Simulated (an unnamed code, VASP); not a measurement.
**AlRu: VASP beside the unnamed code**

Contents of POSCAR:

```
AlRu
1.0
    2.9826244058      0.0000000000      0.0000000000
    0.0000000000      2.8931456736      0.0000000000
    0.0000000000      0.0000000000      2.9826244058
Al Ru
1 1
Direct
    0.0000000000      0.0000000000      0.0000000000
    0.5000000000      0.5000000000      0.5000000000
```

Contents of INCAR.step1:

```
PREC     = Accurate       # precision mode
ENCUT    = 520            # plane-wave cutoff, eV
ISMEAR   = 0              # smearing method
SIGMA    = 0.15           # smearing width, eV
LREAL    = F              # projectors in reciprocal space
LASPH    = T              # aspherical terms in the spheres
NELM     = 80             # most SCF steps
NBANDS   = 16             # bands
GGA      = PE             # functional
ALGO     = Normal         # electronic algorithm
EDIFF    = 1E-4           # SCF threshold, eV
LWAVE    = T              # write WAVECAR
LCHARG   = F              # write CHGCAR
```

File INCAR.step2:

```
PREC     = Accurate       # precision mode
ENCUT    = 520            # plane-wave cutoff, eV
EDIFF    = 1E-6           # SCF threshold, eV
ISMEAR   = 0              # smearing method
SIGMA    = 0.15           # smearing width, eV
LREAL    = F              # projectors in reciprocal space
LASPH    = T              # aspherical terms in the spheres
NELM     = 80             # most SCF steps
ALGO     = Normal         # electronic algorithm
ISIF     = 2              # what is computed and relaxed
LWAVE    = F              # write WAVECAR
LCHARG   = T              # write CHGCAR
METAGGA  = R2SCAN         # meta-GGA
LMIXTAU  = T            
LELF     = T              # ELF
LVHAR    = T            
NBANDS   = 16             # bands
ISTART   = 1
```

KPOINTS

```
Automatic mesh
0
Gamma
  20 20 20
```

Input for the unnamed code:

```yaml
crystal:
  lattice:
    - [2.9826244058, 0.0, 0.0]
    - [0.0, 2.8931456736, 0.0]
    - [0.0, 0.0, 2.9826244058]
  atoms:
    - { symbol: Al, position: [0.0, 0.0, 0.0] }
    - { symbol: Ru, position: [0.5, 0.5, 0.5] }
basis:
  ecutwfc: 500
kpoints:
  mp_grid: { grid: [20, 20, 20] }
hamiltonian:
  xc: r2scan
scf:
  occupations: { method: gaussian, width: 0.15 }
output:
  forces: true
  stress: true
  eigenvalues: true
```

Change from the starting cell: strain -0.0300 x Voigt [0, 1, 0, 0, 0, 0], atoms carried along.

Alike in both runs: task single point; functional r2SCAN; k mesh 20 × 20 × 20; occupations gaussian, width 0.15 eV; no spin polarisation.

|  | VASP | unnamed code |
| --- | --- | --- |
| version | VASP 6.6.1 | unnamed code |
| potentials or method | VASP PAW PBE potentials, release 64 (Al, Ru_pv) | scalar-relativistic, plane waves, PAW |
| plane-wave cutoff (eV) | 520 | 500 |
| valence electrons in the cell | 17 | 19 |

The unnamed code gave:

```
gap on the k mesh at the Fermi level (eV)                     : none
pressure (GPa)                                                : 7.3
traceless stress, the component that is largest in VASP (GPa) : 4.25
```

Task: Which values does VASP return?

Result: gap on the k mesh at the Fermi level (eV): none; pressure (GPa): 7.5; traceless stress, the component that is largest in VASP (GPa): 4.26.

VASP's potentials were made for PBE, not for r2SCAN. A gap of «none» marks a metal or a gap that the smearing closes. With one functional, cell and mesh, what is left measures potentials, basis and numerics. VASP's potentials hold 17 valence electrons a cell and the unnamed code's 19, so a difference there can come from the potentials and not from the codes.

Run times:

- unnamed code: 28 s of wall time on 1 thread of an Intel Xeon at 2.7 GHz, started by `dft run input.yaml --threads 1 --pin off --max-ram 2560MiB --backend cpu --events-out ev --progress --plain --runs-dir out`.

Each run was timed once on a host shared with other jobs, which can slow it. A run may also have computed things that aren't shown. The unnamed code was a development build.
